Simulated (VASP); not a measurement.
Input of a VASP 6.6.1 run:

Contents of INCAR:

```
SYSTEM = PbS
ALGO = Normal ; EDIFF = 1E-7
EDIFFG = -0.001 ; ENCUT = 500
GGA = CA ; GGA_COMPAT = .False.
IBRION = 2 ; ISIF = 3
ISMEAR = 0 ; LASPH = .True.
LCHARG = .False. ; LREAL = .False.
LWAVE = .False. ; NELM = 120
NELMIN = 4 ; NSW = 80
PREC = Accurate ; SIGMA = 0.01
```

File KPOINTS:

```
k-points
0
Gamma
  10 10 10
  0 0 0
```

File POSCAR:

```
PbS
1.0
    0.0000000000      2.9230646796      2.9230646796
    2.9230646796      0.0000000000      2.9230646796
    2.9230646796      2.9230646796      0.0000000000
Pb S
1 1
Direct
    0.0000000000      0.0000000000      0.0000000000
    0.5000000000      0.5000000000      0.5000000000
```

Potentials or basis: VASP PAW LDA potentials, release 64 (Pb_d, S).

Launch:

```sh
$ cat potpaw_LDA.64/Pb_d/POTCAR potpaw_LDA.64/S/POTCAR > POTCAR
$ mpirun -np 1 vasp_std > vasp.out
```

Question: What does it give for the relaxed volume?

Answer: 25.00 Å³/atom.

Question: Predict the band gap on the k mesh.

Answer: 0.04 eV.

Question: Predict the space group after relaxing (to 0.1 Å).

Answer: Fm-3m (No. 225).

Final structure:
```xyz
2
Lattice="0.0000 2.9241 2.9241 2.9241 0.0000 2.9241 2.9241 2.9241 0.0000" Properties=species:S:1:pos:R:3 pbc="T T T"
Pb    0.0000    0.0000    0.0000
S     2.9241    2.9241    2.9241
```

Caveat: spin-orbit coupling is left out, which moves the levels of the heavy elements. A k mesh can miss the band edges.

The LDA cell relaxation behind this (2 atoms in its input) took 47 s of wall time on one MPI rank of Intel Xeon 8481C. The host was shared with other jobs.
